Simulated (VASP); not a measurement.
VN2, 6 atoms in the cell. The structure is tetragonal, space group I4/mcm (No. 140). The conventional cell has a = 4.301 Å, b = 4.301 Å, c = 4.983 Å, α = 90.00°, β = 90.00°, γ = 90.00°. V (site symmetry 422) has 8 N at 2.13 Å and 2 V at 2.49 Å within 2.8 Å. N (site symmetry m2m) has 1 N at 1.40 Å within 1.9 Å. 

```yaml
Program: VASP 6.6.1
Task: single point
Functional: PBE
Potentials_or_basis: VASP PAW PBE potentials, release 64 (V_sv, N)
Cutoff: 600 eV
k_mesh: 6 × 6 × 6
Occupations: gaussian, width 0.01 eV
Spin: no spin polarisation
Dipole_correction: no
Further_INCAR_settings: ALGO = Normal; EDIFF = 1e-06; NBANDS = 32
```

Potentials or basis: VASP PAW PBE potentials, release 64 (V_sv, N).

Launch:

```sh
$ cat potpaw_PBE.64/V_sv/POTCAR potpaw_PBE.64/N/POTCAR > POTCAR
$ mpirun -np 1 vasp_std > vasp.out
```

Hardware: 1 thread of Intel Xeon 8481C, with other jobs on the host.

Estimate the wall time of this run.

Run time: 49 s on 1 thread of Intel Xeon 8481C, on a shared host, peak memory 0.2 GiB. Counts: scf iterations 15, k points 30.
